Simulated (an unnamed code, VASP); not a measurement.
# One calculation of TaMn2N3, two programs

```
Ta Mn N
1.0
     5.78572    0.00000    0.00000
    -2.89286    5.01058    0.00000
     0.00000    0.00000    2.67467
Ta Mn N
1 2 3
Direct
  0.00000 0.00000 0.50000
  0.33333 0.66667 0.50000
  0.66667 0.33333 0.50000
  0.50000 0.00000 0.50000
  0.00000 0.50000 0.50000
  0.50000 0.50000 0.50000
```

Alike in both runs: functional PBE; k mesh 3 × 3 × 6; occupations gaussian, width 0.1 eV; collinear spin.

The unnamed code relaxed the structure, and its values are those at the end. VASP's run is a single point on that final structure, the one shown.

```csv
,VASP,unnamed code
version,VASP 6.6.1,unnamed code
potentials or method,"VASP PAW PBE potentials, release 64 (Ta_sv_GW, Mn_sv, N)","scalar-relativistic, plane waves, PAW"
plane-wave cutoff (eV),700,420
valence electrons in the cell,58,58
```

```csv
,VASP,unnamed code,unnamed code less VASP
gap on the k mesh at the Fermi level (eV),none,none,-
pressure (GPa),-0.4,-0.1,+0.28
net moment per atom (μB),0.00,0.00,0.000
```

A gap of «none» marks a metal or a gap that the smearing closes. The functional is the same, so the differences come from potentials, cutoffs and numerics. The unnamed code's warnings: seeded moment not kept.

The k mesh is coarse, so the values compare programs but aren't converged. Neither program's run includes spin-orbit coupling.

Run times:

- unnamed code: 23 s of wall time on 1 thread of an Arm Neoverse V2, started by `dft run input.yaml --threads 1 --pin off --max-ram 2560MiB --backend cpu --events-out ev --progress --plain --runs-dir out`.

Each time is that of a single run on a host shared with other jobs, which can slow it. The unnamed code's time covers its whole relaxation, of 5 steps. The unnamed code was a development build. These times show the scale of the cost.
